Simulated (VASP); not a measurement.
# TaC (Fm-3m) in VASP: further runs

The runs below take TaC through single point, with PBE.

Everything below comes from runs of VASP 6.6.1. Logs are shortened: lines on timing, memory, paths and dates and some standing lists are left out, and cuts for length are marked.

## (1) The cell of the first run

The structure is cubic, space group Fm-3m (No. 225). Conventional cell: a = 4.476 Å, b = 4.476 Å, c = 4.476 Å, α = 90.00°, β = 90.00°, γ = 90.00°. Ta (site symmetry m-3m) has 6 C at 2.24 Å within 3.0 Å. C (site symmetry m-3m) has 6 Ta at 2.24 Å within 3.0 Å.

## (2) Single point, PBE

File INCAR:

```
SYSTEM = TaC
  PREC = Accurate
  ENCUT = 600
  EDIFF = 1E-6
  ISMEAR = 0
  SIGMA = 0.1
  LREAL = .False.
  LASPH = .True.
  NELM = 120
  ALGO = Normal
  ISIF = 2
  LWAVE = .False.
  LCHARG = .False.
  GGA = PE
  NBANDS = 14
  GGA_COMPAT = .False.
```

File KPOINTS:

```
Automatic mesh
0
Gamma
  8 8 8
  0 0 0
```

File POSCAR:

```
TaC
1.0
    0.0000000000      2.2381675918      2.2381675918
    2.2381675918      0.0000000000      2.2381675918
    2.2381675918      2.2381675918      0.0000000000
Ta C
1 1
Direct
    0.0000000000      0.0000000000      0.0000000000
    0.5000000000      0.5000000000      0.5000000000
```

Potentials or basis: VASP PAW PBE potentials, release 64 (Ta_pv, C).

On the command line:

```sh
$ cat potpaw_PBE.64/Ta_pv/POTCAR potpaw_PBE.64/C/POTCAR > POTCAR
$ mpirun -np 1 vasp_std > vasp.out
```

OUTCAR:

```text
SYSTEM = TaC
   PREC = Accurate
   ENCUT = 600
   EDIFF = 1E-6
   ISMEAR = 0
   LREAL = .False.
   LASPH = .True.
   NELM = 120
   ISIF = 2
   GGA = PE

 ion  position               nearest neighbor table
   1  0.000  0.000  0.000-   2 2.24   2 2.24   2 2.24   2 2.24   2 2.24   2 2.24
   2  0.500  0.500  0.500-   1 2.24   1 2.24   1 2.24   1 2.24   1 2.24   1 2.24

  LATTYP: Found a face centered cubic cell.
 ALAT       =     4.4763351836

  Lattice vectors:

 A1 = (   0.0000000000,   2.2381675918,   2.2381675918)
 A2 = (   2.2381675918,   0.0000000000,   2.2381675918)
 A3 = (   2.2381675918,   2.2381675918,   0.0000000000)

Analysis of symmetry for initial positions (statically):
=====================================================================
 Subroutine PRICEL returns:
 Original cell was already a primitive cell.

 Routine SETGRP: Setting up the symmetry group for a
 face centered cubic supercell.

 Subroutine GETGRP returns: Found 48 space group operations
 (whereof 48 operations were pure point group operations)
 out of a pool of 48 trial point group operations.

The static configuration has the point symmetry O_h .

Analysis of symmetry for dynamics (positions and initial velocities):
=====================================================================
 Subroutine PRICEL returns:
 Original cell was already a primitive cell.

 Routine SETGRP: Setting up the symmetry group for a
 face centered cubic supercell.

 Subroutine GETGRP returns: Found 48 space group operations
 (whereof 48 operations were pure point group operations)
 out of a pool of 48 trial point group operations.

The dynamic configuration has the point symmetry O_h .

 Subroutine INISYM returns: Found 48 space group operations
 (whereof 48 operations are pure point group operations),
 and found     1 'primitive' translations

----------------------------------------------------------------------------------------

                                     Primitive cell

  volume of cell :      22.4237

  direct lattice vectors                    reciprocal lattice vectors
     0.000000000  2.238167592  2.238167592    -0.223397033  0.223397033  0.223397033
     2.238167592  0.000000000  2.238167592     0.223397033 -0.223397033  0.223397033
     2.238167592  2.238167592  0.000000000     0.223397033  0.223397033 -0.223397033

  length of vectors
     3.165246963  3.165246963  3.165246963     0.386935012  0.386935012  0.386935012

  position of ions in fractional coordinates (direct lattice)
     0.000000000  0.000000000  0.000000000
     0.500000000  0.500000000  0.500000000

  ion indices of the primitive-cell ions
   primitive index   ion index
                 1           1
                 2           2

----------------------------------------------------------------------------------------

 KPOINTS: Automatic mesh

Automatic generation of k-mesh.
 Grid dimensions read from file:
 generate k-points for:    8    8    8

 Generating k-lattice:

  Cartesian coordinates                     Fractional coordinates (reciprocal lattice)
    -0.027924629  0.027924629  0.027924629     0.125000000  0.000000000  0.000000000
     0.027924629 -0.027924629  0.027924629     0.000000000  0.125000000  0.000000000
     0.027924629  0.027924629 -0.027924629     0.000000000  0.000000000  0.125000000

  Length of vectors
     0.048366876  0.048366876  0.048366876

  Shift w.r.t. Gamma in fractional coordinates (k-lattice)
     0.000000000  0.000000000  0.000000000

 Subroutine IBZKPT returns following result:
 ===========================================

 Found     29 irreducible k-points:

 Following reciprocal coordinates:
            Coordinates               Weight
  0.000000  0.000000  0.000000      1.000000
  0.125000  0.000000  0.000000      8.000000
  0.250000  0.000000  0.000000      8.000000
  0.375000  0.000000  0.000000      8.000000
  0.500000  0.000000  0.000000      4.000000
  0.125000  0.125000  0.000000      6.000000
[... 16 lines left out ...]
  0.500000  0.250000  0.125000     48.000000
 -0.375000  0.250000  0.125000     24.000000
 [... further k-points ...]
   k-points           NKPTS =     29   k-points in BZ     NKDIM =     29   number of bands    NBANDS=     14
   number of dos      NEDOS =    301   number of ions     NIONS =      2
   total plane-waves  NPLWV =  21952
   dimension x,y,z NGX =    28 NGY =   28 NGZ =   28
   dimension x,y,z NGXF=    56 NGYF=   56 NGZF=   56
   ions per type =               1   1
   NGX,Y,Z   is equivalent  to a cutoff of  14.71, 14.71, 14.71 a.u.
   NGXF,Y,Z  is equivalent  to a cutoff of  29.41, 29.41, 29.41 a.u.
 SYSTEM =  TaC
   PREC   = accura    normal or accurate (medium, high low for compatibility)
   ISTART =      0    job   : 0-new  1-cont  2-samecut
   ICHARG =      2    charge: 1-file 2-atom 10-const
   ISPIN  =      1    spin polarized calculation?
   LNONCOLLINEAR =      F non collinear calculations
   LSORBIT =      F    spin-orbit coupling
   LASPH  =      T    aspherical Exc in radial PAW
   ENCUT  =  600.0 eV  44.10 Ry    6.64 a.u.   6.32  6.32  6.32*2*pi/ulx,y,z
   NELM   =    120;   NELMIN=  2; NELMDL= -5     # of ELM steps
   EDIFF  = 0.1E-05   stopping-criterion for ELM
   LREAL  =      F    real-space projection
   EDIFFG = 0.1E-04   stopping-criterion for IOM
   NSW    =      0    number of steps for IOM
   IBRION =     -1    ionic relax: 0-MD 1-quasi-New 2-CG
   NFREE  =      0    steps in history (QN), initial steepest desc. (CG)
   ISIF   =      2    stress and relaxation
   ISYM   =      2    0-nonsym 1-usesym 2-fastsym
   POTIM  = 0.5000    time-step for ionic-motion
   TEBEG  =    0.0;   TEEND  =   0.0 temperature during run
   PSTRESS=    0.0 pullay stress
   NELECT =      15.0000    total number of electrons
   NUPDOWN=      -1.0000    fix difference up-down
   EMIN   =  10.00;   EMAX   =-10.00  energy-range for DOS
   EFERMI =   0.00;   METHOD = LEGACY
   ISMEAR =     0;   SIGMA  =   0.10  broadening in eV -4-tet -1-fermi 0-gaus
   EFERMI_NEDOS =   21; number of points for ismear=-14 and -15
   IALGO  =     38    algorithm
   IMIX   =      4    mixing-type and parameters
     AMIX     =   0.40;   BMIX     =  1.00
     AMIX_MAG =   1.60;   BMIX_MAG =  1.00
  volume/ion in A,a.u.               =      11.21        75.66
  Fermi-wavevector in a.u.,A,eV,Ry     =   1.431757  2.705628 27.890965  2.049928
  Thomas-Fermi vector in A             =   2.551459
   LORBIT       =      0    0 simple, 1 ext, 2 COOP (PROOUT), +10 PAW based schemes
   GGA     = PE    functional components
   LHFCALC =     F    Hartree Fock is set to
   AEXX    =    0.0000 exact exchange contribution
   IVDW    =     0    specifies the selected vdW correction
   LEPSILON=     F    determine dielectric tensor
   LRPA    =     F    only Hartree local field effects (RPA)
 non-spin polarized calculation
 Gauss-broadening in eV      SIGMA  =   0.10
  energy-cutoff  :      600.00
  volume of cell :       22.42
 maximum number of plane-waves:       763
 NGX is ok and might be reduce to    28
   NGX = 13   NGY = 13   NGZ = 13

 number of electron      15.0000001 magnetization

 Free energy of the ion-electron system (eV)
  ---------------------------------------------------
  ext. energy  EPLUGINS =         0.00000000
  ---------------------------------------------------
  free energy    TOTEN  =       -22.20149937 eV

  energy without entropy =      -22.19635028  energy(sigma->0) =      -22.19892482

 E-fermi :   8.4515     XC(G=0): -13.1287

 val. band max:        8.1502564567   @ k =   0.3750   0.1250   0.0000
 cond. band min:       8.5107541466   @ k =  -0.3750   0.3750   0.1250
 fundamental gap:      0.3604976899
 Fermi energy:         8.4515199163

 k-point     1 :       0.0000    0.0000    0.0000
  band No.  band energies     occupation
      1     -26.8675      2.00000
      2     -26.8675      2.00000
      3     -26.8675      2.00000
      4      -6.4647      2.00000
      5       6.9416      2.00000
      6       6.9416      2.00000
      7       6.9416      2.00000
      8       7.7850      2.00000
      9       7.7850      2.00000
     10       7.7850      2.00000
     11       8.8865      0.00000
     12       8.8865      0.00000
     13      14.6619      0.00000
     14      18.2853      0.00000

 k-point     2 :       0.1250    0.0000    0.0000
  band No.  band energies     occupation
      1     -26.9717      2.00000
      2     -26.8781      2.00000
      3     -26.8781      2.00000
      4      -6.0397      2.00000
      5       5.3201      2.00000
      6       5.8241      2.00000
      7       5.8241      2.00000
      8       7.5948      2.00000
      9       7.5948      2.00000
     10       8.5516      0.15709
     11      11.0462      0.00000
     12      11.0462      0.00000
     13      15.4529      0.00000
     14      19.3213      0.00000

 k-point     3 :       0.2500    0.0000    0.0000
  band No.  band energies     occupation
      1     -27.2151      2.00000
      2     -26.9036      2.00000
      3     -26.9036      2.00000
      4      -4.8876      2.00000
      5       3.0674      2.00000
      6       4.2104      2.00000
      7       4.2104      2.00000
      8       8.6732      0.00172
      9       8.6732      0.00172
     10       9.2639      0.00000
     11      13.9437      0.00000
     12      13.9437      0.00000
     13      16.6722      0.00000
     14      21.0460      0.00000

 k-point     4 :       0.3750    0.0000    0.0000
  band No.  band energies     occupation
      1     -27.4482      2.00000
      2     -26.9289      2.00000
      3     -26.9289      2.00000
      4      -3.3188      2.00000
      5       0.9596      2.00000
      6       3.1921      2.00000
      7       3.1921      2.00000
      8      10.1194      0.00000
      9      10.1194      0.00000
     10      10.4542      0.00000
     11      15.5750      0.00000
     12      16.6261      0.00000
     13      16.6261      0.00000
     14      21.1542      0.00000

 k-point     5 :       0.5000    0.0000    0.0000
  band No.  band energies     occupation
      1     -27.5419      2.00000
      2     -26.9392      2.00000
      3     -26.9392      2.00000
      4      -2.1145      2.00000
      5      -0.3880      2.00000
      6       2.8472      2.00000
      7       2.8472      2.00000
      8      10.9133      0.00000
      9      10.9133      0.00000
     10      11.8765      0.00000
     11      13.6034      0.00000
[... 276 lines left out ...]
 k-point    22 :       0.3750    0.2500    0.1250
  band No.  band energies     occupation
      1     -27.2643      2.00000
      2     -27.0311      2.00000
      3     -26.9420      2.00000
      4      -4.2651      2.00000
      5       2.0580      2.00000
      6       4.0745      2.00000
      7       4.2774      2.00000
      8       7.5133      2.00000
      9      10.5992      0.00000
     10      11.1520      0.00000
     11      12.0395      0.00000
     12      15.3589      0.00000
     13      18.4744      0.00000
     14      21.1547      0.00000

 k-point    23 :       0.5000    0.2500    0.1250
  band No.  band energies     occupation
      1     -27.3892      2.00000
      2     -27.0980      2.00000
      3     -26.9773      2.00000
      4      -3.3317      2.00000
      5       1.2638      2.00000
      6       3.3459      2.00000
      7       3.7110      2.00000
      8       8.5833      0.06234
      9      11.1427      0.00000
     10      11.6375      0.00000
     11      13.6264      0.00000
     12      16.2428      0.00000
     13      18.5376      0.00000
     14      20.4450      0.00000

 k-point    24 :      -0.3750    0.2500    0.1250
  band No.  band energies     occupation
      1     -27.4431      2.00000
      2     -27.1163      2.00000
      3     -26.9982      2.00000
      4      -2.8796      2.00000
      5       0.8667      2.00000
      6       3.2087      2.00000
      7       3.4612      2.00000
      8       9.8597      0.00000
      9      10.1140      0.00000
     10      11.7971      0.00000
     11      15.4827      0.00000
     12      15.9450      0.00000
     13      17.7921      0.00000
     14      20.7472      0.00000

 [... further k-points ...]

------------------------ aborting loop because EDIFF is reached ----------------------------------------

  FORCE on cell =-STRESS in cart. coord.  units (eV):
  Direction    XX          YY          ZZ          XY          YZ          ZX
  --------------------------------------------------------------------------------------
  -------------------------------------------------------------------------------------
  Total        0.0620692      0.0620692      0.0620692      0.0000000      0.0000000      0.0000000
  in kB        4.4348516      4.4348516      4.4348516      0.0000000      0.0000000      0.0000000
  external PRESSURE =       4.4348516 kB  Pullay stress =       0.0000000 kB

 VOLUME and BASIS-vectors are now :
 -----------------------------------------------------------------------------
  energy-cutoff  :      600.00
  volume of cell :       22.42
      direct lattice vectors                 reciprocal lattice vectors
     0.000000000  2.238167592  2.238167592    -0.223397033  0.223397033  0.223397033
     2.238167592  0.000000000  2.238167592     0.223397033 -0.223397033  0.223397033
     2.238167592  2.238167592  0.000000000     0.223397033  0.223397033 -0.223397033

 POSITION                                       TOTAL-FORCE (eV/Angst)
 -----------------------------------------------------------------------------------
      0.00000      0.00000      0.00000         0.000000     -0.000000      0.000000
      2.23817      2.23817      2.23817        -0.000000      0.000000     -0.000000
 -----------------------------------------------------------------------------------
    total drift:                                0.000000      0.000000      0.000000

  FREE ENERGIE OF THE ION-ELECTRON SYSTEM (eV)
  ---------------------------------------------------
  free  energy   TOTEN  =       -22.2014993652 eV

  energy  without entropy=      -22.1963502800  energy(sigma->0) =      -22.19892482
```

Wall time 13 s (1 thread of Intel Xeon Platinum 8259CL at 2.50GHz (Skylake/Cascade Lake), shared host); peak memory 0.16 GiB.

Results:

* Free energy: -22.2015 eV
* Pressure: 0.4 GPa
* Band gap on the k mesh: zero (an odd number of electrons rules out a gap without spin polarisation)

Caveat: spin-orbit coupling is left out, which moves the levels of the heavy elements.

## (3) Single point, PBE

File INCAR:

```
PREC = Accurate ; ENCUT = 600
EDIFF = 1E-6 ; ISMEAR = 0
SIGMA = 0.1 ; LREAL = F
LASPH = T ; NELM = 120
ALGO = Normal ; ISIF = 2
LWAVE = F ; LCHARG = F
GGA = PE ; NBANDS = 14
GGA_COMPAT = F
```

File KPOINTS:

```
Automatic mesh
0
Gamma
  16 16 16
```

File POSCAR:

```
TaC
1.0
    0.0000000000      2.2377232170      2.2377232170
    2.2377232170      0.0000000000      2.2377232170
    2.2377232170      2.2377232170      0.0000000000
Ta C
1 1
Direct
    0.0000000000      0.0000000000      0.0000000000
    0.5000000000      0.5000000000      0.5000000000
```

Potentials or basis: VASP PAW PBE potentials, release 64 (Ta_pv, C).

On the command line:

```sh
$ cat potpaw_PBE.64/Ta_pv/POTCAR potpaw_PBE.64/C/POTCAR > POTCAR
$ mpirun -np 1 vasp_std > vasp.out
```

Wall time 55 s (1 thread of Intel Xeon Platinum 8259CL at 2.50GHz (Skylake/Cascade Lake), shared host); peak memory 0.2 GiB.

Results (log left out):

```
Free energy            : -22.2088 eV
Pressure               : 0.6 GPa
Band gap on the k mesh : zero (an odd number of electrons rules out a gap without spin polarisation)
```

Levels at points of the mesh, in eV from the Fermi level:
| k point | band 6 | band 7 | band 8 | band 9 | band 10 | band 11 |
| --- | --- | --- | --- | --- | --- | --- |
| (0.00, 0.00, 0.00) | -1.29 | -1.29 | -0.45 | -0.45 | -0.45 | 0.66 |
| (0.50, 0.00, 0.00) | -5.39 | -5.39 | 2.69 | 2.69 | 3.65 | 5.37 |
| (0.50, 0.50, 0.00) | -4.45 | -1.75 | -1.75 | 2.58 | 4.03 | 4.03 |

Caveat: spin-orbit coupling is left out, which moves the levels of the heavy elements.
